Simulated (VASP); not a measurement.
# Nb (Im-3m) in VASP: further runs

The runs below take Nb through relaxation of cell and atoms, single point, with LDA.

Program: VASP 6.6.1. These are calculated values, not measurements. Logs are shortened: lines on timing, memory, paths and dates and some standing lists are left out, and cuts for length are marked.

**1. The cell of the first run**

Symmetry: Im-3m, No. 229, cubic system. Conventional cell: a = 3.253 Å, b = 3.253 Å, c = 3.253 Å, α = 90.00°, β = 90.00°, γ = 90.00°. Nb (site symmetry m-3m) has 14 Nb at 2.82 to 3.25 Å within 3.7 Å.

**2. Relaxation of cell and atoms, LDA**

Input file INCAR:

```
PREC = Accurate ; ENCUT = 500
EDIFF = 1E-7 ; ISMEAR = 0
SIGMA = 0.1 ; LREAL = F
LASPH = T ; NELM = 120
ALGO = Normal ; ISIF = 3
LWAVE = F ; LCHARG = F
GGA = CA ; IBRION = 2
NSW = 100 ; EDIFFG = -0.002
GGA_COMPAT = F ; NELMIN = 4
```

Input file KPOINTS:

```
regular mesh
0
Gamma
  16 16 16
```

Input file POSCAR:

```
Nb
1.0
   -1.6265958826      1.6265958826      1.6265958826
    1.6265958826     -1.6265958826      1.6265958826
    1.6265958826      1.6265958826     -1.6265958826
Nb
1
Direct
    0.0000000000      0.0000000000      0.0000000000
```

Potentials or basis: VASP PAW LDA potentials, release 64 (Nb_sv).

The run is started by

```
$ cat potpaw_LDA.64/Nb_sv/POTCAR > POTCAR
$ mpirun -np 1 vasp_std > vasp.out
```

OUTCAR:

```text
PREC = Accurate
   ENCUT = 500
   EDIFF = 1E-7
   ISMEAR = 0
   LREAL = F
   LASPH = T
   NELM = 120
   ISIF = 3
   GGA = CA
   IBRION = 2
   NSW = 100
   EDIFFG = -0.002
   NELMIN = 4

 ion  position               nearest neighbor table
   1  0.000  0.000  0.000-

  LATTYP: Found a body centered cubic cell.
 ALAT       =     3.2531917652

  Lattice vectors:

 A1 = (  -1.6265958826,   1.6265958826,   1.6265958826)
 A2 = (   1.6265958826,  -1.6265958826,   1.6265958826)
 A3 = (   1.6265958826,   1.6265958826,  -1.6265958826)

Analysis of symmetry for initial positions (statically):
=====================================================================
 Subroutine PRICEL returns:
 Original cell was already a primitive cell.

 Routine SETGRP: Setting up the symmetry group for a
 body centered cubic supercell.

 Subroutine GETGRP returns: Found 48 space group operations
 (whereof 48 operations were pure point group operations)
 out of a pool of 48 trial point group operations.

The static configuration has the point symmetry O_h .

Analysis of symmetry for dynamics (positions and initial velocities):
=====================================================================
 Subroutine PRICEL returns:
 Original cell was already a primitive cell.

 Routine SETGRP: Setting up the symmetry group for a
 body centered cubic supercell.

 Subroutine GETGRP returns: Found 48 space group operations
 (whereof 48 operations were pure point group operations)
 out of a pool of 48 trial point group operations.

The dynamic configuration has the point symmetry O_h .

 Subroutine INISYM returns: Found 48 space group operations
 (whereof 48 operations are pure point group operations),
 and found     1 'primitive' translations

----------------------------------------------------------------------------------------

                                     Primitive cell

  volume of cell :      17.2147

  direct lattice vectors                    reciprocal lattice vectors
    -1.626595883  1.626595883  1.626595883     0.000000000  0.307390425  0.307390425
     1.626595883 -1.626595883  1.626595883     0.307390425  0.000000000  0.307390425
     1.626595883  1.626595883 -1.626595883     0.307390425  0.307390425  0.000000000

  length of vectors
     2.817346712  2.817346712  2.817346712     0.434715708  0.434715708  0.434715708

  position of ions in fractional coordinates (direct lattice)
     0.000000000  0.000000000  0.000000000

  ion indices of the primitive-cell ions
   primitive index   ion index
                 1           1

----------------------------------------------------------------------------------------

 KPOINTS: regular mesh

Automatic generation of k-mesh.
 Grid dimensions read from file:
 generate k-points for:   16   16   16

 Generating k-lattice:

  Cartesian coordinates                     Fractional coordinates (reciprocal lattice)
     0.000000000  0.019211902  0.019211902     0.062500000  0.000000000  0.000000000
     0.019211902  0.000000000  0.019211902     0.000000000  0.062500000  0.000000000
     0.019211902  0.019211902  0.000000000     0.000000000  0.000000000  0.062500000

  Length of vectors
     0.027169732  0.027169732  0.027169732

  Shift w.r.t. Gamma in fractional coordinates (k-lattice)
     0.000000000  0.000000000  0.000000000

 Subroutine IBZKPT returns following result:
 ===========================================

 Found    145 irreducible k-points:

 Following reciprocal coordinates:
            Coordinates               Weight
  0.000000  0.000000  0.000000      1.000000
  0.062500  0.000000  0.000000     12.000000
  0.125000  0.000000  0.000000     12.000000
  0.187500  0.000000  0.000000     12.000000
  0.250000  0.000000  0.000000     12.000000
  0.312500  0.000000  0.000000     12.000000
[... 16 lines left out ...]
  0.187500  0.187500  0.000000     24.000000
  0.250000  0.187500 -0.000000     48.000000
 [... further k-points ...]
   k-points           NKPTS =    145   k-points in BZ     NKDIM =    145   number of bands    NBANDS=     10
   number of dos      NEDOS =    301   number of ions     NIONS =      1
   total plane-waves  NPLWV =  13824
   dimension x,y,z NGX =    24 NGY =   24 NGZ =   24
   dimension x,y,z NGXF=    48 NGYF=   48 NGZF=   48
   ions per type =               1
   NGX,Y,Z   is equivalent  to a cutoff of  14.16, 14.16, 14.16 a.u.
   NGXF,Y,Z  is equivalent  to a cutoff of  28.32, 28.32, 28.32 a.u.
 SYSTEM =  unknown system
   PREC   = accura    normal or accurate (medium, high low for compatibility)
   ISTART =      0    job   : 0-new  1-cont  2-samecut
   ICHARG =      2    charge: 1-file 2-atom 10-const
   ISPIN  =      1    spin polarized calculation?
   LNONCOLLINEAR =      F non collinear calculations
   LSORBIT =      F    spin-orbit coupling
   LASPH  =      T    aspherical Exc in radial PAW
   ENCUT  =  500.0 eV  36.75 Ry    6.06 a.u.   5.14  5.14  5.14*2*pi/ulx,y,z
   NELM   =    120;   NELMIN=  4; NELMDL= -5     # of ELM steps
   EDIFF  = 0.1E-06   stopping-criterion for ELM
   LREAL  =      F    real-space projection
   EDIFFG = -.2E-02   stopping-criterion for IOM
   NSW    =    100    number of steps for IOM
   IBRION =      2    ionic relax: 0-MD 1-quasi-New 2-CG
   NFREE  =      1    steps in history (QN), initial steepest desc. (CG)
   ISIF   =      3    stress and relaxation
   ISYM   =      2    0-nonsym 1-usesym 2-fastsym
   POTIM  = 0.5000    time-step for ionic-motion
   TEBEG  =    0.0;   TEEND  =   0.0 temperature during run
   PSTRESS=    0.0 pullay stress
   NELECT =      13.0000    total number of electrons
   NUPDOWN=      -1.0000    fix difference up-down
   EMIN   =  10.00;   EMAX   =-10.00  energy-range for DOS
   EFERMI =   0.00;   METHOD = LEGACY
   ISMEAR =     0;   SIGMA  =   0.10  broadening in eV -4-tet -1-fermi 0-gaus
   EFERMI_NEDOS =   21; number of points for ismear=-14 and -15
   IALGO  =     38    algorithm
   IMIX   =      4    mixing-type and parameters
     AMIX     =   0.40;   BMIX     =  1.00
     AMIX_MAG =   1.60;   BMIX_MAG =  1.00
  volume/ion in A,a.u.               =      17.21       116.17
  Fermi-wavevector in a.u.,A,eV,Ry     =   1.490812  2.817227 30.239236  2.222521
  Thomas-Fermi vector in A             =   2.603547
   LORBIT       =      0    0 simple, 1 ext, 2 COOP (PROOUT), +10 PAW based schemes
   GGA     = CA    functional components
   LHFCALC =     F    Hartree Fock is set to
   AEXX    =    0.0000 exact exchange contribution
   IVDW    =     0    specifies the selected vdW correction
   LEPSILON=     F    determine dielectric tensor
   LRPA    =     F    only Hartree local field effects (RPA)
 conjugate gradient relaxation of ions
 non-spin polarized calculation
 Gauss-broadening in eV      SIGMA  =   0.10
  energy-cutoff  :      500.00
  volume of cell :       17.21
 maximum number of plane-waves:       466
 NGX is ok and might be reduce to    24

--------------------------------------- Ionic step        1  -------------------------------------------

 number of electron      13.0000001 magnetization

 Free energy of the ion-electron system (eV)
  ---------------------------------------------------
  ext. energy  EPLUGINS =         0.00000000
  ---------------------------------------------------
  free energy    TOTEN  =       -11.26179220 eV

  energy without entropy =      -11.25542599  energy(sigma->0) =      -11.25860910

------------------------ aborting loop because EDIFF is reached ----------------------------------------

  FORCE on cell =-STRESS in cart. coord.  units (eV):
  Direction    XX          YY          ZZ          XY          YZ          ZX
  --------------------------------------------------------------------------------------
  -------------------------------------------------------------------------------------
  Total       -0.1435672     -0.1435672     -0.1435672     -0.0000000     -0.0000000      0.0000000
  in kB      -13.3618524    -13.3618524    -13.3618524     -0.0000000     -0.0000000      0.0000000
  external PRESSURE =     -13.3618524 kB  Pullay stress =       0.0000000 kB
[... 55 lines left out ...]
  energy  without entropy=      -11.2539006608  energy(sigma->0) =      -11.25700364

--------------------------------------- Ionic step        3  -------------------------------------------

 number of electron      13.0000001 magnetization

 Free energy of the ion-electron system (eV)
  ---------------------------------------------------
  ext. energy  EPLUGINS =         0.00000000
  ---------------------------------------------------
  free energy    TOTEN  =       -11.26225988 eV

  energy without entropy =      -11.25597299  energy(sigma->0) =      -11.25911643

 E-fermi :  11.7227     XC(G=0): -12.9838

 val. band max:       11.7113581071   @ k =  -0.3125   0.3750   0.0625
 cond. band min:      11.7374141129   @ k =  -0.1875   0.1875   0.0625
 fundamental gap:      0.0260560058
 Fermi energy:        11.7227096551

 k-point     1 :       0.0000    0.0000    0.0000
  band No.  band energies     occupation
      1     -42.2772      2.00000
      2     -17.6028      2.00000
      3     -17.6028      2.00000
      4     -17.6028      2.00000
      5       5.7241      2.00000
      6      12.0546      0.00000
      7      12.0546      0.00000
      8      12.0546      0.00000
      9      15.1333      0.00000
     10      15.1333      0.00000
[... 287 lines left out ...]
 k-point    24 :       0.2500    0.1875   -0.0000
  band No.  band energies     occupation
      1     -42.0045      2.00000
      2     -18.8724      2.00000
      3     -18.1273      2.00000
      4     -17.7444      2.00000
      5       8.9157      2.00000
      6      10.3205      2.00000
      7      11.3401      2.00000
      8      14.5346      0.00000
      9      15.9932      0.00000
     10      18.0543      0.00000

 [... further k-points ...]

------------------------ aborting loop because EDIFF is reached ----------------------------------------

  FORCE on cell =-STRESS in cart. coord.  units (eV):
  Direction    XX          YY          ZZ          XY          YZ          ZX
  --------------------------------------------------------------------------------------
  -------------------------------------------------------------------------------------
  Total       -0.0008670     -0.0008670     -0.0008670      0.0000000      0.0000000     -0.0000000
  in kB       -0.0812279     -0.0812279     -0.0812279      0.0000000      0.0000000     -0.0000000
  external PRESSURE =      -0.0812279 kB  Pullay stress =       0.0000000 kB
[... 16 lines left out ...]
  FREE ENERGIE OF THE ION-ELECTRON SYSTEM (eV)
  ---------------------------------------------------
  free  energy   TOTEN  =       -11.2622598785 eV

  energy  without entropy=      -11.2559729915  energy(sigma->0) =      -11.25911643

 reached required accuracy - stopping structural energy minimisation
```

Wall time 44 s (1 thread of Intel Xeon 8481C, shared host); peak memory 0.15 GiB.

What came out:

```yaml
Free_energy: -11.2623 eV
Relaxed_volume: 17.10 Å³/atom
Relaxed_cell: a = 2.811 Å, b = 2.811 Å, c = 2.811 Å, α = 109.47°, β = 109.47°, γ = 109.47°
Space_group_after_relaxing_to_0.1_Å: Im-3m (No. 229)
Energy_gained_by_relaxing: 0.5 meV/atom
Ionic_steps: 3
Pressure_after_relaxing: 0.0 GPa
Band_gap_on_the_k_mesh: zero (an odd number of electrons rules out a gap without spin polarisation)
```

The path:
| step | energy change (eV) | largest force (eV/Å) | pressure (GPa) | volume (Å³) |
| --- | --- | --- | --- | --- |
| 1 | 0.0000 | 0.0000 | -1.34 | 17.21 |
| 2 | 0.0017 | 0.0000 | 2.89 | 16.86 |
| 3 | -0.0005 | 0.0000 | -0.01 | 17.10 |

Final structure:
```
CELL_PARAMETERS angstrom
-1.62301 1.62301 1.62301
1.62301 -1.62301 1.62301
1.62301 1.62301 -1.62301
ATOMIC_POSITIONS crystal
Nb 0.00000 0.00000 0.00000
```

**3. Single point, LDA**

This run uses another cell than the first one, of 17.12 Å³/atom.

Input file INCAR:

```
SYSTEM = Nb
  PREC = Accurate
  ENCUT = 500
  EDIFF = 1E-6
  ISMEAR = 0
  SIGMA = 0.1
  LREAL = .False.
  LASPH = .True.
  NELM = 120
  ALGO = Normal
  ISIF = 2
  LWAVE = .False.
  LCHARG = .False.
  NBANDS = 12
  GGA_COMPAT = .False.
```

Input file KPOINTS:

```
regular mesh
0
Gamma
  16 16 16
  0 0 0
```

Input file POSCAR:

```
Nb
1.0
   -1.6234717769      1.6234717769      1.6234717769
    1.6234717769     -1.6234717769      1.6234717769
    1.6234717769      1.6234717769     -1.6234717769
Nb
1
Direct
    0.0000000000      0.0000000000      0.0000000000
```

Potentials or basis: VASP PAW LDA potentials, release 64 (Nb_sv).

The run is started by

```
$ cat potpaw_LDA.64/Nb_sv/POTCAR > POTCAR
$ mpirun -np 1 vasp_std > vasp.out
```

Wall time 16 s (1 thread of Intel Xeon (Emerald Rapids), shared host); peak memory 0.15 GiB.

Results (log left out):

```
Free energy            : -11.2621 eV
Pressure               : -0.2 GPa
Band gap on the k mesh : zero (an odd number of electrons rules out a gap without spin polarisation)
```

Levels at points of the mesh, in eV from the Fermi level:
```csv
k point,band 4,band 5,band 6,band 7,band 8,band 9
"(0.00, 0.00, 0.00)",-29.33,-6.00,0.33,0.33,0.33,3.41
"(0.50, 0.00, 0.00)",-29.35,-3.94,-1.83,2.62,3.47,4.20
"(0.50, 0.50, 0.50)",-30.42,-4.03,-4.03,5.99,5.99,5.99
```

The gap in the log of VASP goes by the Fermi energy; the results here count the filled bands.